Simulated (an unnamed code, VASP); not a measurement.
C in VASP and in the unnamed code

```
C
1.0
     0.00000    1.78012    1.78012
     1.78012    0.00000    1.78012
     1.78012    1.78012    0.00000
C
2
Cartesian
  0.0000 0.0000 0.0000
  0.8901 0.8901 0.8901
```

Alike in both runs: task single point; functional r2SCAN0; k mesh 8 × 8 × 8; no spin polarisation.

|  | VASP | unnamed code |
| --- | --- | --- |
| version | VASP 6.6.1 | unnamed code |
| potentials or method | VASP PAW PBE potentials, release 64 (C) | plane waves, PAW |
| plane-wave cutoff (eV) | 520 | 500 |
| occupations | gaussian, width 0.01 eV | fixed |
| valence electrons in the cell | 8 | 8 |

```csv
,VASP,unnamed code,unnamed code less VASP
gap on the k mesh at the Fermi level (eV),6.14,6.15,+0.011
pressure (GPa),-6.9,-7.9,-1.00
```

VASP's potentials were made for PBE, not for r2SCAN0. The unnamed code's warnings: stress exchange threshold loose, stress scf threshold loose.

Cost of the runs:

- unnamed code: 16 s of wall time on 4 threads of an Intel Xeon Platinum 8259CL (Skylake/Cascade Lake), started by `dft run input.yaml --threads 4 --pin off --max-ram 7372MiB --backend cpu --events-out ev --progress --plain --runs-dir out`.

Each time is that of a single run on a shared host, so it is rough. A time includes anything else that the run computed. The unnamed code was a development build. These times show the scale of the cost.
